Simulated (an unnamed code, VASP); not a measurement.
Given: the input of a run of VASP 6.6.1 on Os.

File POSCAR:

```
Os
1.0
    2.6782863798      0.0000000000      0.0000000000
   -1.3391431899      2.3194640436      0.0000000000
    0.0000000000      0.0000000000      4.2315181138
Os
2
Direct
    0.6666666667      0.3333333333      0.7500000000
    0.3333333333      0.6666666667      0.2500000000
```

File INCAR.step1:

```
ALGO = Normal
EDIFF = 1E-5
ENCUT = 520
GGA = PE
ISIF = 2
ISMEAR = -1
LASPH = T
LCHARG = F
LREAL = F
LWAVE = T
NBANDS = 15
NELM = 80
PREC = Accurate
SIGMA = 0.05
```

Contents of INCAR.step2:

```
AEXX = 0.25
ALGO = Normal
EDIFF = 1E-7
ENCUT = 520
ISIF = 2
ISMEAR = -1
ISTART = 1
LASPH = T
LCHARG = F
LHFCALC = T
LMIXTAU = T
LREAL = F
LWAVE = F
METAGGA = R2SCAN
NBANDS = 15
NELM = 80
PREC = Accurate
PRECFOCK = Normal
SIGMA = 0.05
```

The input KPOINTS:

```
k-points
0
Gamma
  6 6 3
```

Potentials or basis: VASP PAW PBE potentials, release 64 (Os).

Command:

```console
$ cat potpaw_PBE.64/Os/POTCAR > POTCAR
$ cp INCAR.step1 INCAR
$ mpirun -np 1 vasp_std > vasp.out
$ cp INCAR.step2 INCAR
$ mpirun -np 1 vasp_std > vasp.out
```

Task: Set up the same calculation for the unnamed code. Potentials there: unnamed-code PAW.

Result: As run (the cutoff follows the program's own potentials):

Contents of input.yaml:

```yaml
crystal:
  lattice:
    - [2.6782863798, 0.0, 0.0]
    - [-1.3391431899, 2.3194640436, 0.0]
    - [0.0, 0.0, 4.2315181138]
  atoms:
    - { symbol: Os, position: [0.6666666667, 0.3333333333, 0.75] }
    - { symbol: Os, position: [0.3333333333, 0.6666666667, 0.25] }
hamiltonian:
  xc: r2scan0
  pseudopotentials: { kind: paw }
kpoints:
  mp_grid: { grid: [6, 6, 3] }
scf:
  occupations: { method: fermi_dirac, width: 0.05 }
output:
  forces: true
  stress: true
  eigenvalues: true
```

Potentials or basis: unnamed-code PAW.

Run with:

```bash
$ dft run input.yaml --threads 2 --pin off --max-ram 5632MiB --backend cpu --events-out ev --progress --plain --runs-dir out
```

Both were run:

|  | VASP | unnamed code | unnamed code less VASP |
| --- | --- | --- | --- |
| gap on the k mesh at the Fermi level (eV) | none | none | - |
| pressure (GPa) | 23.3 | 20.9 | -2.46 |
| traceless stress, the component that is largest in VASP (GPa) | -3.81 | -4.35 | -0.539 |

VASP's potentials were made for PBE, not for r2SCAN0. A gap of «none» marks a metal or a gap that the smearing closes. VASP's potentials hold 16 valence electrons a cell and the unnamed code's 32, so a difference there can come from the potentials and not from the codes.

The k mesh is coarse, so the values compare programs but aren't converged. Neither program's run includes spin-orbit coupling.

Run times:

|  | VASP | unnamed code |
| --- | --- | --- |
| wall time | not given | 11 s |
| run on | 1 core | 2 threads |
| processor | AMD EPYC 7R13 | Arm Neoverse V1 |
| launch command | `mpirun -np 1 vasp_std > vasp.out` | `dft run input.yaml --threads 2 --pin off --max-ram 5632MiB --backend cpu --events-out ev --progress --plain --runs-dir out` |

Each time is that of a single run on a shared host, so it is rough. A time includes anything else that the run computed. The unnamed code was a development build. These times show the scale of the cost.
